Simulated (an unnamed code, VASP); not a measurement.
**One calculation of Zr3Si, two programs**

```
Zr Si
1.0
     0.00000    3.22617    3.22617
     3.22617    0.00000    3.22617
     3.22617    3.22617    0.00000
Zr Si
3 1
Direct
  0.50000 0.50000 0.50000
  0.75000 0.75000 0.75000
  0.25000 0.25000 0.25000
  0.00000 0.00000 0.00000
```

Alike in both runs: task single point; functional PBE; k mesh 6 × 6 × 6; occupations gaussian, width 0.1 eV; no spin polarisation.

|  | VASP | unnamed code |
| --- | --- | --- |
| version | VASP 6.6.1 | unnamed code |
| potentials or method | VASP PAW PBE potentials, release 64 (Zr_sv, Si) | scalar-relativistic, plane waves, PAW |
| plane-wave cutoff (eV) | 500 | 420 |
| valence electrons in the cell | 40 | 40 |

|  | VASP | unnamed code | unnamed code less VASP |
| --- | --- | --- | --- |
| gap on the k mesh at the Fermi level (eV) | none | none | - |
| pressure (GPa) | 26.1 | 26.0 | -0.12 |

A gap of «none» marks a metal or a gap that the smearing closes.

Run times:

|  | VASP | unnamed code |
| --- | --- | --- |
| wall time | not given | 4.2 s |
| run on | 1 core | 1 thread |
| processor | Intel Xeon 8259CL | Intel Xeon at 2.5 GHz (Skylake/Cascade Lake) |
| launch command | `mpirun -np 1 vasp_std > vasp.out` | `dft run input.yaml --threads 1 --pin off --max-ram 2560MiB --backend cpu --events-out ev --progress --plain --runs-dir out` |

Each time is that of a single run on a host shared with other jobs, which can slow it. A time includes anything else that the run computed. The unnamed code was a development build.
